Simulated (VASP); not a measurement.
# SiGe4 (I4/mmm) in VASP: further runs

SiGe4 is run at these levels: PBE; tasks: single point.

Program: VASP 6.6.1. These are calculated values, not measurements. Logs are shortened: lines on timing, memory, paths and dates and some standing lists are left out, and cuts for length are marked.

## 1. The cell of the first run

Symmetry: I4/mmm, No. 139, tetragonal system. The conventional cell has a = 7.384 Å, b = 7.384 Å, c = 3.512 Å, α = 90.00°, β = 90.00°, γ = 90.00°. Si (site symmetry 4/mmm) has 8 Ge at 2.67 Å and 2 Si at 3.51 Å within 3.6 Å. Ge (site symmetry m2m) has 2 Si at 2.67 Å and 9 Ge at 2.85 to 3.51 Å within 3.6 Å.

## 2. Single point, PBE

Input file INCAR:

```
SYSTEM = SiGe4
ALGO = Normal
EDIFF = 1E-6
ENCUT = 520
GGA = PE
ISIF = 2
ISMEAR = 0
LASPH = .TRUE.
LCHARG = .TRUE.
LELF = .TRUE.
LREAL = .FALSE.
LVHAR = .TRUE.
LWAVE = .FALSE.
NBANDS = 38
NELM = 100
PREC = Accurate
SIGMA = 0.1
```

Input file KPOINTS:

```
k-points
0
G
  10 10 10
  0 0 0
```

Input file POSCAR:

```
SiGe4
1.0
   -3.6919403035      3.6919403035      1.7560838445
    3.6919403035     -3.6919403035      1.7560838445
    3.6919403035      3.6919403035     -1.7560838445
Si Ge
1 4
Direct
    0.0000000000      0.0000000000      0.0000000000
    0.7724480496      0.5000052801      0.2724533297
    0.5000052801      0.2275519504      0.7275572305
    0.4999947199      0.7724480496      0.2724427695
    0.2275519504      0.4999947199      0.7275466703
```

Potentials or basis: VASP PAW PBE potentials, release 64 (Si, Ge_d).

Started as:

```
$ cat potpaw_PBE.64/Si/POTCAR potpaw_PBE.64/Ge_d/POTCAR > POTCAR
$ mpirun -np 1 vasp_std > vasp.out
```

OUTCAR:

```text
SYSTEM = SiGe4
   EDIFF = 1E-6
   ENCUT = 520
   GGA = PE
   ISIF = 2
   ISMEAR = 0
   LASPH = .TRUE.
   LREAL = .FALSE.
   NELM = 100
   PREC = Accurate

 ion  position               nearest neighbor table
   1  0.000  0.000  0.000-   2 2.67   3 2.67   4 2.67   2 2.67   5 2.67   3 2.67   4 2.67   5 2.67

   2  0.772  0.500  0.272-   1 2.67   1 2.67   3 2.85   4 2.85
   3  0.500  0.228  0.728-   1 2.67   1 2.67   5 2.85   2 2.85
   4  0.500  0.772  0.272-   1 2.67   1 2.67   5 2.85   2 2.85
   5  0.228  0.500  0.728-   1 2.67   1 2.67   4 2.85   3 2.85

  LATTYP: Found a body centered tetragonal cell.
 ALAT       =     7.3838806070
 C/A-ratio  =     0.4756533693

  Lattice vectors:

 A1 = (  -3.6919403035,   3.6919403035,   1.7560838445)
 A2 = (   3.6919403035,  -3.6919403035,   1.7560838445)
 A3 = (   3.6919403035,   3.6919403035,  -1.7560838445)

Analysis of symmetry for initial positions (statically):
=====================================================================
 Subroutine PRICEL returns:
 Original cell was already a primitive cell.

 Routine SETGRP: Setting up the symmetry group for a
 body centered tetragonal supercell.

 Subroutine GETGRP returns: Found  8 space group operations
 (whereof  8 operations were pure point group operations)
 out of a pool of 16 trial point group operations.

The static configuration has the point symmetry C_4h.

Analysis of symmetry for dynamics (positions and initial velocities):
=====================================================================
 Subroutine PRICEL returns:
 Original cell was already a primitive cell.

 Routine SETGRP: Setting up the symmetry group for a
 body centered tetragonal supercell.

 Subroutine GETGRP returns: Found  8 space group operations
 (whereof  8 operations were pure point group operations)
 out of a pool of 16 trial point group operations.

The dynamic configuration has the point symmetry C_4h.

 Subroutine INISYM returns: Found  8 space group operations
 (whereof  8 operations are pure point group operations),
 and found     1 'primitive' translations

----------------------------------------------------------------------------------------

                                     Primitive cell

  volume of cell :      95.7447

  direct lattice vectors                    reciprocal lattice vectors
    -3.691940304  3.691940304  1.756083844     0.000000000  0.135430142  0.284724446
     3.691940304 -3.691940304  1.756083844     0.135430142  0.000000000  0.284724446
     3.691940304  3.691940304 -1.756083844     0.135430142  0.135430142  0.000000000

  length of vectors
     5.508600265  5.508600265  5.508600265     0.315292457  0.315292457  0.191527144

  position of ions in fractional coordinates (direct lattice)
     0.000000000  0.000000000  0.000000000
     0.772448050  0.500005280  0.272453330
     0.500005280  0.227551950  0.727557230
     0.499994720  0.772448050  0.272442770
     0.227551950  0.499994720  0.727546670

  ion indices of the primitive-cell ions
   primitive index   ion index
                 1           1
                 2           2
                 3           3
                 4           4
                 5           5

----------------------------------------------------------------------------------------

 KPOINTS: k-points

Automatic generation of k-mesh.
 Grid dimensions read from file:
 generate k-points for:   10   10   10

 Generating k-lattice:

  Cartesian coordinates                     Fractional coordinates (reciprocal lattice)
     0.000000000  0.013543014  0.028472445     0.100000000  0.000000000 -0.000000000
     0.013543014  0.000000000  0.028472445     0.000000000  0.100000000 -0.000000000
     0.013543014  0.013543014  0.000000000     0.000000000  0.000000000  0.100000000

  Length of vectors
     0.031529246  0.031529246  0.019152714

  Shift w.r.t. Gamma in fractional coordinates (k-lattice)
     0.000000000  0.000000000  0.000000000

 Subroutine IBZKPT returns following result:
 ===========================================

 Found    144 irreducible k-points:

 Following reciprocal coordinates:
            Coordinates               Weight
  0.000000  0.000000  0.000000      1.000000
  0.100000  0.000000 -0.000000      8.000000
  0.200000  0.000000 -0.000000      8.000000
  0.300000  0.000000  0.000000      8.000000
  0.400000  0.000000 -0.000000      8.000000
  0.500000 -0.000000  0.000000      4.000000
[... 16 lines left out ...]
  0.200000  0.200000 -0.000000      8.000000
  0.300000  0.200000 -0.000000      8.000000
 [... further k-points ...]
   k-points           NKPTS =    144   k-points in BZ     NKDIM =    144   number of bands    NBANDS=     38
   number of dos      NEDOS =    301   number of ions     NIONS =      5
   total plane-waves  NPLWV =  74088
   dimension x,y,z NGX =    42 NGY =   42 NGZ =   42
   dimension x,y,z NGXF=    84 NGYF=   84 NGZF=   84
   ions per type =               1   4
   NGX,Y,Z   is equivalent  to a cutoff of  12.68, 12.68, 12.68 a.u.
   NGXF,Y,Z  is equivalent  to a cutoff of  25.35, 25.35, 25.35 a.u.
 SYSTEM =  SiGe4
   PREC   = accura    normal or accurate (medium, high low for compatibility)
   ISTART =      0    job   : 0-new  1-cont  2-samecut
   ICHARG =      2    charge: 1-file 2-atom 10-const
   ISPIN  =      1    spin polarized calculation?
   LNONCOLLINEAR =      F non collinear calculations
   LSORBIT =      F    spin-orbit coupling
   LASPH  =      T    aspherical Exc in radial PAW
   ENCUT  =  520.0 eV  38.22 Ry    6.18 a.u.  10.24 10.24 10.24*2*pi/ulx,y,z
   NELM   =    100;   NELMIN=  2; NELMDL= -5     # of ELM steps
   EDIFF  = 0.1E-05   stopping-criterion for ELM
   LREAL  =      F    real-space projection
   EDIFFG = 0.1E-04   stopping-criterion for IOM
   NSW    =      0    number of steps for IOM
   IBRION =     -1    ionic relax: 0-MD 1-quasi-New 2-CG
   NFREE  =      0    steps in history (QN), initial steepest desc. (CG)
   ISIF   =      2    stress and relaxation
   ISYM   =      2    0-nonsym 1-usesym 2-fastsym
   POTIM  = 0.5000    time-step for ionic-motion
   TEBEG  =    0.0;   TEEND  =   0.0 temperature during run
   PSTRESS=    0.0 pullay stress
   NELECT =      60.0000    total number of electrons
   NUPDOWN=      -1.0000    fix difference up-down
   EMIN   =  10.00;   EMAX   =-10.00  energy-range for DOS
   EFERMI =   0.00;   METHOD = LEGACY
   ISMEAR =     0;   SIGMA  =   0.10  broadening in eV -4-tet -1-fermi 0-gaus
   EFERMI_NEDOS =   21; number of points for ismear=-14 and -15
   IALGO  =     38    algorithm
   IMIX   =      4    mixing-type and parameters
     AMIX     =   0.40;   BMIX     =  1.00
     AMIX_MAG =   1.60;   BMIX_MAG =  1.00
  volume/ion in A,a.u.               =      19.15       129.22
  Fermi-wavevector in a.u.,A,eV,Ry     =   1.400943  2.647398 26.703346  1.962641
  Thomas-Fermi vector in A             =   2.523853
   LORBIT       =      0    0 simple, 1 ext, 2 COOP (PROOUT), +10 PAW based schemes
   GGA     = PE    functional components
   LHFCALC =     F    Hartree Fock is set to
   AEXX    =    0.0000 exact exchange contribution
   IVDW    =     0    specifies the selected vdW correction
   LEPSILON=     F    determine dielectric tensor
   LRPA    =     F    only Hartree local field effects (RPA)
 non-spin polarized calculation
 Gauss-broadening in eV      SIGMA  =   0.10
  energy-cutoff  :      520.00
  volume of cell :       95.74
 maximum number of plane-waves:      2626
 NGX is ok and might be reduce to    42

 number of electron      59.9999993 magnetization

 Free energy of the ion-electron system (eV)
  ---------------------------------------------------
  ext. energy  EPLUGINS =         0.00000000
  ---------------------------------------------------
  free energy    TOTEN  =       -21.80731929 eV

  energy without entropy =      -21.79686224  energy(sigma->0) =      -21.80209077

 E-fermi :   6.5263     XC(G=0): -10.9060

 val. band max:        6.5232061047   @ k =  -0.4000   0.4000  -0.2000
 cond. band min:       6.5402169024   @ k =  -0.4000  -0.4000   0.2000
 fundamental gap:      0.0170107977
 Fermi energy:         6.5263021682

 k-point     1 :       0.0000    0.0000    0.0000
  band No.  band energies     occupation
      1     -18.1968      2.00000
      2     -18.1762      2.00000
      3     -18.1503      2.00000
      4     -18.1397      2.00000
      5     -18.1397      2.00000
      6     -18.1358      2.00000
[... 30 lines left out ...]
     37      10.5150      0.00000
     38      14.7617      0.00000

 k-point     2 :       0.1000    0.0000   -0.0000
  band No.  band energies     occupation
      1     -18.1961      2.00000
      2     -18.1745      2.00000
      3     -18.1507      2.00000
      4     -18.1468      2.00000
      5     -18.1445      2.00000
      6     -18.1370      2.00000
[... 30 lines left out ...]
     37      11.8749      0.00000
     38      14.1066      0.00000

 k-point     3 :       0.2000    0.0000   -0.0000
  band No.  band energies     occupation
      1     -18.1945      2.00000
      2     -18.1699      2.00000
      3     -18.1563      2.00000
      4     -18.1520      2.00000
      5     -18.1514      2.00000
      6     -18.1405      2.00000
[... 30 lines left out ...]
     37      13.1429      0.00000
     38      13.1702      0.00000

 k-point     4 :       0.3000    0.0000    0.0000
  band No.  band energies     occupation
      1     -18.1924      2.00000
      2     -18.1654      2.00000
      3     -18.1640      2.00000
      4     -18.1585      2.00000
      5     -18.1522      2.00000
      6     -18.1456      2.00000
[... 30 lines left out ...]
     37      12.2204      0.00000
     38      13.1419      0.00000
[... 703 lines left out ...]
      4     -18.1467      2.00000
      5     -18.1406      2.00000
      6     -18.1395      2.00000
[... 30 lines left out ...]
     37      10.7345      0.00000
     38      13.9781      0.00000

 k-point    23 :       0.2000    0.2000   -0.0000
  band No.  band energies     occupation
      1     -18.1933      2.00000
      2     -18.1700      2.00000
      3     -18.1638      2.00000
      4     -18.1614      2.00000
      5     -18.1510      2.00000
      6     -18.1373      2.00000
[... 30 lines left out ...]
     37      12.0907      0.00000
     38      12.5188      0.00000

 k-point    24 :       0.3000    0.2000   -0.0000
  band No.  band energies     occupation
      1     -18.1939      2.00000
      2     -18.1721      2.00000
      3     -18.1643      2.00000
      4     -18.1623      2.00000
      5     -18.1517      2.00000
      6     -18.1433      2.00000
[... 30 lines left out ...]
     37      11.2537      0.00000
     38      12.2845      0.00000

 [... further k-points ...]

------------------------ aborting loop because EDIFF is reached ----------------------------------------

  FORCE on cell =-STRESS in cart. coord.  units (eV):
  Direction    XX          YY          ZZ          XY          YZ          ZX
  --------------------------------------------------------------------------------------
  -------------------------------------------------------------------------------------
  Total        0.0809762      0.0809762      0.0746620      0.0000000     -0.0000000      0.0000000
  in kB        1.3550441      1.3550441      1.2493835      0.0000007     -0.0000000      0.0000000
  external PRESSURE =       1.3198239 kB  Pullay stress =       0.0000000 kB

 VOLUME and BASIS-vectors are now :
 -----------------------------------------------------------------------------
  energy-cutoff  :      520.00
  volume of cell :       95.74
      direct lattice vectors                 reciprocal lattice vectors
    -3.691940304  3.691940304  1.756083844     0.000000000  0.135430142  0.284724446
     3.691940304 -3.691940304  1.756083844     0.135430142  0.000000000  0.284724446
     3.691940304  3.691940304 -1.756083844     0.135430142  0.135430142  0.000000000

 POSITION                                       TOTAL-FORCE (eV/Angst)
 -----------------------------------------------------------------------------------
      0.00000      0.00000      0.00000         0.000000     -0.000000     -0.000000
      0.00004      2.01172      1.75608        -0.000008      0.001850     -0.000000
      1.68022      3.69198      0.00000        -0.001850     -0.000008     -0.000000
      2.01172     -0.00004      1.75608         0.001850      0.000008      0.000000
      3.69190      1.68022      0.00000         0.000008     -0.001850      0.000000
 -----------------------------------------------------------------------------------
    total drift:                               -0.000000     -0.000000      0.000000

  FREE ENERGIE OF THE ION-ELECTRON SYSTEM (eV)
  ---------------------------------------------------
  free  energy   TOTEN  =       -21.8073192945 eV

  energy  without entropy=      -21.7968622420  energy(sigma->0) =      -21.80209077
```

Wall time 5 min (1 thread of Intel Xeon 6975P-C (Granite Rapids), shared host); peak memory 0.54 GiB.

What came out:

- Free energy: -21.8073 eV
- Pressure: 0.1 GPa
- Band gap on the k mesh: zero (bands 30 and 31 overlap by 2.70 eV)

## 3. Single point, PBE

Input file INCAR:

```
  ALGO = Normal
  EDIFF = 1E-7
  ENCUT = 520
  GGA = PE
  ISIF = 2
  ISMEAR = 0
  LASPH = T
  LCHARG = T
  LELF = T
  LREAL = F
  LVHAR = T
  LWAVE = F
  NBANDS = 38
  NELM = 80
  PREC = Accurate
  SIGMA = 0.1
```

Input file KPOINTS:

```
k-points
0
Gamma
  10 10 10
```

POSCAR is that of step 2.

Potentials or basis: VASP PAW PBE potentials, release 64 (Si, Ge_d).

Started as:

```
$ cat potpaw_PBE.64/Si/POTCAR potpaw_PBE.64/Ge_d/POTCAR > POTCAR
$ mpirun -np 1 vasp_std > vasp.out
```

OUTCAR:

```text
EDIFF = 1E-7
   ENCUT = 520
   GGA = PE
   ISIF = 2
   ISMEAR = 0
   LASPH = T
   LREAL = F
   NELM = 80
   PREC = Accurate

 ion  position               nearest neighbor table
   1  0.000  0.000  0.000-   2 2.67   3 2.67   4 2.67   2 2.67   5 2.67   3 2.67   4 2.67   5 2.67

   2  0.772  0.500  0.272-   1 2.67   1 2.67   3 2.85   4 2.85
   3  0.500  0.228  0.728-   1 2.67   1 2.67   5 2.85   2 2.85
[... 1190 lines left out ...]
  Direction    XX          YY          ZZ          XY          YZ          ZX
  --------------------------------------------------------------------------------------
  -------------------------------------------------------------------------------------
  Total        0.0089795      0.0089795      0.0016742     -0.0000001      0.0000000      0.0000000
  in kB        0.1502618      0.1502618      0.0280158     -0.0000010      0.0000000      0.0000000
  external PRESSURE =       0.1095131 kB  Pullay stress =       0.0000000 kB

 VOLUME and BASIS-vectors are now :
 -----------------------------------------------------------------------------
  energy-cutoff  :      520.00
  volume of cell :       95.74
      direct lattice vectors                 reciprocal lattice vectors
    -3.691940304  3.691940304  1.756083844     0.000000000  0.135430142  0.284724446
     3.691940304 -3.691940304  1.756083844     0.135430142  0.000000000  0.284724446
     3.691940304  3.691940304 -1.756083844     0.135430142  0.135430142  0.000000000

 POSITION                                       TOTAL-FORCE (eV/Angst)
 -----------------------------------------------------------------------------------
      0.00000      0.00000      0.00000        -0.000000     -0.000000      0.000000
      0.00004      2.01172      1.75608        -0.000009      0.001816     -0.000000
      1.68022      3.69198      0.00000        -0.001816     -0.000009     -0.000000
      2.01172     -0.00004      1.75608         0.001816      0.000009     -0.000000
      3.69190      1.68022      0.00000         0.000009     -0.001816      0.000000
 -----------------------------------------------------------------------------------
    total drift:                               -0.000000     -0.000000      0.000000

  FREE ENERGIE OF THE ION-ELECTRON SYSTEM (eV)
  ---------------------------------------------------
  free  energy   TOTEN  =       -21.8073193695 eV

  energy  without entropy=      -21.7968616307  energy(sigma->0) =      -21.80209050
```

Run time: 4.9 min. Hardware: 1 thread of Intel Xeon 6975P-C (Granite Rapids), shared host; peak memory 0.54 GiB.

Results:

* Free energy: -21.8073 eV
* Pressure: 0.0 GPa
* Band gap on the k mesh: zero (bands 30 and 31 overlap by 2.70 eV)
